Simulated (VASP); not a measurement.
## As: relaxation of cell and atoms with LDA

The system is As.

```
As
1.0
     1.84240    1.06371    3.44233
    -1.84240    1.06371    3.44233
     0.00000   -2.12742    3.44233
As
2
Direct
  0.77400 0.77400 0.77400
  0.22600 0.22600 0.22600
```

```json
{
 "Program": "VASP 6.6.1",
 "Task": "relaxation of cell and atoms",
 "Functional": "LDA",
 "Potentials or basis": "VASP PAW LDA potentials, release 64 (As)",
 "Cutoff": "600 eV",
 "k mesh": "11 × 11 × 11",
 "Occupations": "fermi-dirac, width 0.05 eV",
 "Spin": "no spin polarisation",
 "Dipole correction": "no",
 "Further INCAR settings": "ALGO = Normal; EDIFF = 1e-06; IBRION = 2; EDIFFG = -0.005; NSW = 100; ISIF = 3"
}
```

```yaml
Relaxed_volume: 20.43 Å³/atom
Relaxed_cell: a = 3.972 Å, b = 3.972 Å, c = 3.972 Å, α = 56.63°, β = 56.63°, γ = 56.63°
Space_group_after_relaxing_to_0.1_Å: R-3m (No. 166)
Energy_gained_by_relaxing: 27.9 meV/atom
Ionic_steps: 13
Pressure_after_relaxing: 0.0 GPa
Largest_force_after_relaxing: 0.005 eV/Å
Band_gap_on_the_k_mesh: zero (bands 5 and 6 overlap by 0.21 eV)
```

Forces on the atoms (eV/Å):
```
As   0.000  0.000  0.005
As   0.000  0.000 -0.005
```

The path:
```csv
step,energy change (eV),largest force (eV/Å),pressure (GPa),volume (Å³)
1,0.0000,0.8008,4.56,40.48
2,-0.0116,0.3741,-4.42,43.94
3,-0.0422,0.1189,-0.68,42.28
4,-0.0422,0.1313,-0.59,42.24
5,-0.0471,0.1005,-0.40,41.90
6,-0.0549,0.0232,0.36,40.85
7,-0.0551,0.0077,0.57,40.63
8,-0.0547,0.0955,-0.73,41.05
9,-0.0557,0.0380,0.01,40.81
10,-0.0558,0.0009,0.04,40.83
11,-0.0558,0.0016,0.03,40.83
12,-0.0558,0.0025,0.03,40.82
13,-0.0558,0.0049,-0.02,40.86
```

Final structure:
```
As
1.0
     1.88393    1.08769    3.32328
    -1.88393    1.08769    3.32328
     0.00000   -2.17538    3.32328
As
2
Direct
  0.76908 0.76908 0.76908
  0.23092 0.23092 0.23092
```

Levels at points of the mesh, in eV from the Fermi level:
```
           k point  band 1  band 2  band 3  band 4  band 5  band 6  band 7  band 8  band 9
(0.00, 0.00, 0.00)  -15.35   -5.56   -2.43   -2.17   -2.17    2.14    3.13    3.13    6.38
```

Wall time 88 s on 1 thread of Intel(R) Xeon(R) 6975P-C (Granite Rapids), on a shared host, peak memory 0.2 GiB.
